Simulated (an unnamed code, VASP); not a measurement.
**One calculation of Na, two programs**

```
Na
1.0
    -2.05397    2.11750    2.11750
     2.11750   -2.05397    2.11750
     2.11750    2.11750   -2.05397
Na
1
Direct
  0.00000 0.00000 0.00000
```

Change from the starting cell: equal xy, yz and zx shear strains of +3 %.

Alike in both runs: task single point; functional PBE; k mesh 12 × 12 × 12; occupations fermi-dirac, width 0.05 eV; no spin polarisation.

```csv
,VASP,unnamed code
version,VASP 6.6.1,unnamed code
potentials or method,"VASP PAW PBE potentials, release 64 (Na_pv), cutoff 520 eV","all-electron LAPW, scalar-relativistic"
```

|  | VASP | unnamed code | unnamed code less VASP |
| --- | --- | --- | --- |
| pressure (GPa) | -0.2 | -0.2 | +0.01 |
| traceless stress, the component that is largest in VASP (GPa) | -0.14 | -0.14 | +0.002 |

The unnamed code ran all-electron here, and VASP with PAW potentials.

Time and hardware:

- unnamed code: 6.7 s of wall time on 1 thread of an AMD EPYC 7B13 (Zen 3), started by `dft run input.yaml --threads 1 --pin off --max-ram 3072MiB --backend cpu --events-out ev --progress --plain --runs-dir out`.

Each time is that of a single run on a host shared with other jobs, which can slow it. A run may also have computed things that aren't shown. The unnamed code was a development build. These times show the scale of the cost.
